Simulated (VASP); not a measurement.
# Sr (I4/mmm) in VASP: a series of runs

Runs on Sr. Level: PBEsol. Tasks: single point.

All numbers are computed with VASP 6.6.1; they aren't measurements. Logs are shortened: lines on timing, memory, paths and dates and some standing lists are left out, and cuts for length are marked.

### 1 The cell of the first run

Symmetry: I4/mmm, No. 139, tetragonal system. The conventional cell has a = 4.679 Å, b = 4.679 Å, c = 4.646 Å, α = 90.00°, β = 90.00°, γ = 90.00°. Within 5.3 Å of Sr (site symmetry 4/mmm) lie 14 Sr at 4.04 to 4.68 Å.

This isn't the form of Sr at room conditions, which is fcc.

### 2 Single point, PBEsol

INCAR reads:

```
SYSTEM = Sr
PREC = Accurate
ENCUT = 520
EDIFF = 1E-6
ISMEAR = 0
SIGMA = 0.1
LREAL = .False.
LASPH = .True.
NELM = 100
ALGO = Normal
ISIF = 2
LWAVE = .False.
LCHARG = .False.
GGA = PS
NBANDS = 11
```

KPOINTS reads:

```
regular mesh
0
Gamma
  12 12 12
  0 0 0
```

POSCAR reads:

```
Sr
1.0
   -2.3392781351      2.3392781351      2.3230838746
    2.3392781351     -2.3392781351      2.3230838746
    2.3392781351      2.3392781351     -2.3230838746
Sr
1
Direct
    0.0000000000      0.0000000000      0.0000000000
```

Potentials or basis: VASP PAW PBE potentials, release 64 (Sr_sv).

On the command line:

```sh
$ cat potpaw_PBE.64/Sr_sv/POTCAR > POTCAR
$ mpirun -np 1 vasp_std > vasp.out
```

OUTCAR:

```text
SYSTEM = Sr
   PREC = Accurate
   ENCUT = 520
   EDIFF = 1E-6
   ISMEAR = 0
   LREAL = .False.
   LASPH = .True.
   NELM = 100
   ISIF = 2
   GGA = PS

 ion  position               nearest neighbor table
   1  0.000  0.000  0.000-

  LATTYP: Found a body centered tetragonal cell.
 ALAT       =     4.6785562702
 C/A-ratio  =     0.9930772403

  Lattice vectors:

 A1 = (  -2.3392781351,   2.3392781351,   2.3230838746)
 A2 = (   2.3392781351,  -2.3392781351,   2.3230838746)
 A3 = (   2.3392781351,   2.3392781351,  -2.3230838746)

Analysis of symmetry for initial positions (statically):
=====================================================================
 Subroutine PRICEL returns:
 Original cell was already a primitive cell.

 Routine SETGRP: Setting up the symmetry group for a
 body centered tetragonal supercell.

 Subroutine GETGRP returns: Found 16 space group operations
 (whereof 16 operations were pure point group operations)
 out of a pool of 16 trial point group operations.

The static configuration has the point symmetry D_4h.

Analysis of symmetry for dynamics (positions and initial velocities):
=====================================================================
 Subroutine PRICEL returns:
 Original cell was already a primitive cell.

 Routine SETGRP: Setting up the symmetry group for a
 body centered tetragonal supercell.

 Subroutine GETGRP returns: Found 16 space group operations
 (whereof 16 operations were pure point group operations)
 out of a pool of 16 trial point group operations.

The dynamic configuration has the point symmetry D_4h.

 Subroutine INISYM returns: Found 16 space group operations
 (whereof 16 operations are pure point group operations),
 and found     1 'primitive' translations

----------------------------------------------------------------------------------------

                                     Primitive cell

  volume of cell :      50.8497

  direct lattice vectors                    reciprocal lattice vectors
    -2.339278135  2.339278135  2.323083875     0.000000000  0.213741151  0.215231144
     2.339278135 -2.339278135  2.323083875     0.213741151  0.000000000  0.215231144
     2.339278135  2.339278135 -2.323083875     0.213741151  0.213741151  0.000000000

  length of vectors
     4.042420448  4.042420448  4.042420448     0.303331048  0.303331048  0.302275634

  position of ions in fractional coordinates (direct lattice)
     0.000000000  0.000000000  0.000000000

  ion indices of the primitive-cell ions
   primitive index   ion index
                 1           1

----------------------------------------------------------------------------------------

 KPOINTS: regular mesh

Automatic generation of k-mesh.
 Grid dimensions read from file:
 generate k-points for:   12   12   12

 Generating k-lattice:

  Cartesian coordinates                     Fractional coordinates (reciprocal lattice)
     0.000000000  0.017811763  0.017935929     0.083333333  0.000000000  0.000000000
     0.017811763  0.000000000  0.017935929     0.000000000  0.083333333  0.000000000
     0.017811763  0.017811763  0.000000000     0.000000000  0.000000000  0.083333333

  Length of vectors
     0.025277587  0.025277587  0.025189636

  Shift w.r.t. Gamma in fractional coordinates (k-lattice)
     0.000000000  0.000000000  0.000000000

 Subroutine IBZKPT returns following result:
 ===========================================

 Found    163 irreducible k-points:

 Following reciprocal coordinates:
            Coordinates               Weight
  0.000000  0.000000  0.000000      1.000000
  0.083333  0.000000 -0.000000      8.000000
  0.166667  0.000000 -0.000000      8.000000
  0.250000  0.000000  0.000000      8.000000
  0.333333  0.000000 -0.000000      8.000000
  0.416667  0.000000 -0.000000      8.000000
[... 16 lines left out ...]
  0.500000  0.166667 -0.000000     16.000000
 -0.416667  0.166667  0.000000     16.000000
 [... further k-points ...]
   k-points           NKPTS =    163   k-points in BZ     NKDIM =    163   number of bands    NBANDS=     11
   number of dos      NEDOS =    301   number of ions     NIONS =      1
   total plane-waves  NPLWV =  27000
   dimension x,y,z NGX =    30 NGY =   30 NGZ =   30
   dimension x,y,z NGXF=    60 NGYF=   60 NGZF=   60
   ions per type =               1
   NGX,Y,Z   is equivalent  to a cutoff of  12.34, 12.34, 12.34 a.u.
   NGXF,Y,Z  is equivalent  to a cutoff of  24.68, 24.68, 24.68 a.u.
 SYSTEM =  Sr
   PREC   = accura    normal or accurate (medium, high low for compatibility)
   ISTART =      0    job   : 0-new  1-cont  2-samecut
   ICHARG =      2    charge: 1-file 2-atom 10-const
   ISPIN  =      1    spin polarized calculation?
   LNONCOLLINEAR =      F non collinear calculations
   LSORBIT =      F    spin-orbit coupling
   LASPH  =      T    aspherical Exc in radial PAW
   ENCUT  =  520.0 eV  38.22 Ry    6.18 a.u.   7.52  7.52  7.52*2*pi/ulx,y,z
   NELM   =    100;   NELMIN=  2; NELMDL= -5     # of ELM steps
   EDIFF  = 0.1E-05   stopping-criterion for ELM
   LREAL  =      F    real-space projection
   EDIFFG = 0.1E-04   stopping-criterion for IOM
   NSW    =      0    number of steps for IOM
   IBRION =     -1    ionic relax: 0-MD 1-quasi-New 2-CG
   NFREE  =      0    steps in history (QN), initial steepest desc. (CG)
   ISIF   =      2    stress and relaxation
   ISYM   =      2    0-nonsym 1-usesym 2-fastsym
   POTIM  = 0.5000    time-step for ionic-motion
   TEBEG  =    0.0;   TEEND  =   0.0 temperature during run
   PSTRESS=    0.0 pullay stress
   NELECT =      10.0000    total number of electrons
   NUPDOWN=      -1.0000    fix difference up-down
   EMIN   =  10.00;   EMAX   =-10.00  energy-range for DOS
   EFERMI =   0.00;   METHOD = LEGACY
   ISMEAR =     0;   SIGMA  =   0.10  broadening in eV -4-tet -1-fermi 0-gaus
   EFERMI_NEDOS =   21; number of points for ismear=-14 and -15
   IALGO  =     38    algorithm
   IMIX   =      4    mixing-type and parameters
     AMIX     =   0.40;   BMIX     =  1.00
     AMIX_MAG =   1.60;   BMIX_MAG =  1.00
  volume/ion in A,a.u.               =      50.85       343.15
  Fermi-wavevector in a.u.,A,eV,Ry     =   0.952018  1.799054 12.331489  0.906339
  Thomas-Fermi vector in A             =   2.080542
   LORBIT       =      0    0 simple, 1 ext, 2 COOP (PROOUT), +10 PAW based schemes
   GGA     = PS    functional components
   LHFCALC =     F    Hartree Fock is set to
   AEXX    =    0.0000 exact exchange contribution
   IVDW    =     0    specifies the selected vdW correction
   LEPSILON=     F    determine dielectric tensor
   LRPA    =     F    only Hartree local field effects (RPA)
 non-spin polarized calculation
 Gauss-broadening in eV      SIGMA  =   0.10
  energy-cutoff  :      520.00
  volume of cell :       50.85
 maximum number of plane-waves:      1409
   NGX = 15   NGY = 15   NGZ = 15

 number of electron      10.0000000 magnetization

 Free energy of the ion-electron system (eV)
  ---------------------------------------------------
  ext. energy  EPLUGINS =         0.00000000
  ---------------------------------------------------
  free energy    TOTEN  =        -1.83962869 eV

  energy without entropy =       -1.83429308  energy(sigma->0) =       -1.83696089

 E-fermi :   1.7600     XC(G=0):  -7.6766

 val. band max:        1.7589439189   @ k =  -0.4167  -0.4167   0.2500
 cond. band min:       1.7737615644   @ k =  -0.4167  -0.4167   0.2500
 fundamental gap:      0.0148176455
 Fermi energy:         1.7599712083

 k-point     1 :       0.0000    0.0000    0.0000
  band No.  band energies     occupation
      1     -34.6132      2.00000
      2     -16.4960      2.00000
      3     -16.4956      2.00000
      4     -16.4956      2.00000
      5      -2.0056      2.00000
      6       4.1901      0.00000
      7       4.2340      0.00000
      8       4.2340      0.00000
      9       5.6253      0.00000
     10       5.6876      0.00000
     11      10.1295      0.00000

 k-point     2 :       0.0833    0.0000   -0.0000
  band No.  band energies     occupation
      1     -34.6117      2.00000
      2     -16.5142      2.00000
      3     -16.5015      2.00000
      4     -16.4958      2.00000
      5      -1.8771      2.00000
      6       4.0940      0.00000
      7       4.1528      0.00000
      8       4.3397      0.00000
      9       5.4949      0.00000
     10       5.6383      0.00000
     11      10.2963      0.00000

 k-point     3 :       0.1667    0.0000   -0.0000
  band No.  band energies     occupation
      1     -34.6076      2.00000
      2     -16.5641      2.00000
      3     -16.5177      2.00000
      4     -16.4960      2.00000
      5      -1.5058      2.00000
      6       3.8075      0.00000
      7       3.8119      0.00000
      8       4.7110      0.00000
      9       5.3337      0.00000
     10       5.6408      0.00000
     11      10.4788      0.00000

 k-point     4 :       0.2500    0.0000    0.0000
  band No.  band energies     occupation
      1     -34.6020      2.00000
      2     -16.6309      2.00000
      3     -16.5396      2.00000
      4     -16.4963      2.00000
      5      -0.9355      2.00000
      6       3.2522      0.00000
      7       3.4839      0.00000
      8       5.3130      0.00000
      9       5.4104      0.00000
     10       5.7090      0.00000
     11      10.0220      0.00000
[... 239 lines left out ...]
 k-point    22 :       0.4167    0.1667   -0.0000
  band No.  band energies     occupation
      1     -34.5896      2.00000
      2     -16.7373      2.00000
      3     -16.6064      2.00000
      4     -16.5178      2.00000
      5       1.0857      2.00000
      6       2.0578      0.00003
      7       2.7801      0.00000
      8       5.3470      0.00000
      9       6.1895      0.00000
     10       7.3383      0.00000
     11       7.7777      0.00000

 k-point    23 :       0.5000    0.1667   -0.0000
  band No.  band energies     occupation
      1     -34.5909      2.00000
      2     -16.7268      2.00000
      3     -16.5973      2.00000
      4     -16.5171      2.00000
      5       0.7333      2.00000
      6       2.2547      0.00000
      7       2.8549      0.00000
      8       5.3981      0.00000
      9       6.0729      0.00000
     10       7.0946      0.00000
     11       7.9445      0.00000

 k-point    24 :      -0.4167    0.1667    0.0000
  band No.  band energies     occupation
      1     -34.5944      2.00000
      2     -16.6973      2.00000
      3     -16.5736      2.00000
      4     -16.5152      2.00000
      5       0.0633      2.00000
      6       2.6189      0.00000
      7       3.0464      0.00000
      8       5.3103      0.00000
      9       6.0474      0.00000
     10       6.3915      0.00000
     11       8.6070      0.00000

 [... further k-points ...]
[... 5 lines left out ...]
  --------------------------------------------------------------------------------------
  -------------------------------------------------------------------------------------
  Total        0.0063148      0.0063148      0.0171060      0.0000000      0.0000000     -0.0000000
  in kB        0.1989658      0.1989658      0.5389769      0.0000000      0.0000000     -0.0000000
  external PRESSURE =       0.3123028 kB  Pullay stress =       0.0000000 kB

 VOLUME and BASIS-vectors are now :
 -----------------------------------------------------------------------------
  energy-cutoff  :      520.00
  volume of cell :       50.85
      direct lattice vectors                 reciprocal lattice vectors
    -2.339278135  2.339278135  2.323083875     0.000000000  0.213741151  0.215231144
     2.339278135 -2.339278135  2.323083875     0.213741151  0.000000000  0.215231144
     2.339278135  2.339278135 -2.323083875     0.213741151  0.213741151  0.000000000

 POSITION                                       TOTAL-FORCE (eV/Angst)
 -----------------------------------------------------------------------------------
      0.00000      0.00000      0.00000         0.000000      0.000000     -0.000000
 -----------------------------------------------------------------------------------
    total drift:                               -0.000000     -0.000000      0.000000

  FREE ENERGIE OF THE ION-ELECTRON SYSTEM (eV)
  ---------------------------------------------------
  free  energy   TOTEN  =        -1.8396286886 eV

  energy  without entropy=       -1.8342930821  energy(sigma->0) =       -1.83696089
```

It took 29 s on 1 thread of Intel Xeon 6975P-C (Granite Rapids), shared host; peak memory 0.23 GiB.

What came out:

```
Free energy            : -1.8396 eV
Pressure               : 0.0 GPa
Band gap on the k mesh : zero (bands 5 and 6 overlap by 0.60 eV)
```

Levels at points of the mesh, in eV from the Fermi level:
| k point | band 1 | band 2 | band 3 | band 4 | band 5 | band 6 | band 7 | band 8 | band 9 | band 10 |
| --- | --- | --- | --- | --- | --- | --- | --- | --- | --- | --- |
| (0.00, 0.00, 0.00) | -36.37 | -18.26 | -18.26 | -18.26 | -3.77 | 2.43 | 2.47 | 2.47 | 3.87 | 3.93 |
| (0.50, 0.00, 0.00) | -36.35 | -18.52 | -18.34 | -18.26 | -1.06 | 0.37 | 1.19 | 3.75 | 4.45 | 5.79 |
| (0.50, 0.50, 0.00) | -36.35 | -18.52 | -18.34 | -18.26 | -1.07 | 0.35 | 1.24 | 3.69 | 4.42 | 5.78 |
| (0.50, 0.50, 0.50) | -36.33 | -18.44 | -18.44 | -18.44 | -0.24 | -0.23 | 3.90 | 3.90 | 4.00 | 5.34 |

Caveat: the PAW data sets were made with another functional, which shifts forces and pressure a little.

### 3 Single point, PBEsol

INCAR reads:

```
PREC = Accurate ; ENCUT = 520
EDIFF = 1E-7 ; ISMEAR = 0
SIGMA = 0.1 ; LREAL = F
LASPH = T ; NELM = 100
ALGO = Fast ; ISIF = 2
LWAVE = F ; LCHARG = F
GGA = PS ; NBANDS = 11
```

KPOINTS reads:

```
regular mesh
0
Gamma
  12 12 12
```

POSCAR is that of step 2.

Potentials or basis: VASP PAW PBE potentials, release 64 (Sr_sv).

On the command line:

```sh
$ cat potpaw_PBE.64/Sr_sv/POTCAR > POTCAR
$ mpirun -np 1 vasp_std > vasp.out
```

Wall time 44 s (1 thread of Intel Xeon 6975P-C (Granite Rapids), shared host); peak memory 0.22 GiB.

It converged, with:

| Item | Value |
| --- | --- |
| Free energy | -1.8396 eV |
| Pressure | 0.0 GPa |
| Band gap on the k mesh | zero (bands 5 and 6 overlap by 0.60 eV) |

Levels at points of the mesh, in eV from the Fermi level:
```
           k point  band 2  band 3  band 4  band 5  band 6  band 7  band 8  band 9
(0.00, 0.00, 0.00)  -18.26  -18.26  -18.26   -3.77    2.43    2.47    2.47    3.87
(0.50, 0.00, 0.00)  -18.52  -18.34  -18.26   -1.06    0.37    1.19    3.75    4.45
(0.50, 0.50, 0.00)  -18.52  -18.34  -18.26   -1.07    0.35    1.24    3.69    4.42
(0.50, 0.50, 0.50)  -18.44  -18.44  -18.44   -0.24   -0.23    3.91    3.91    4.00
```

Caveat: the PAW data sets were made with another functional, which shifts forces and pressure a little.
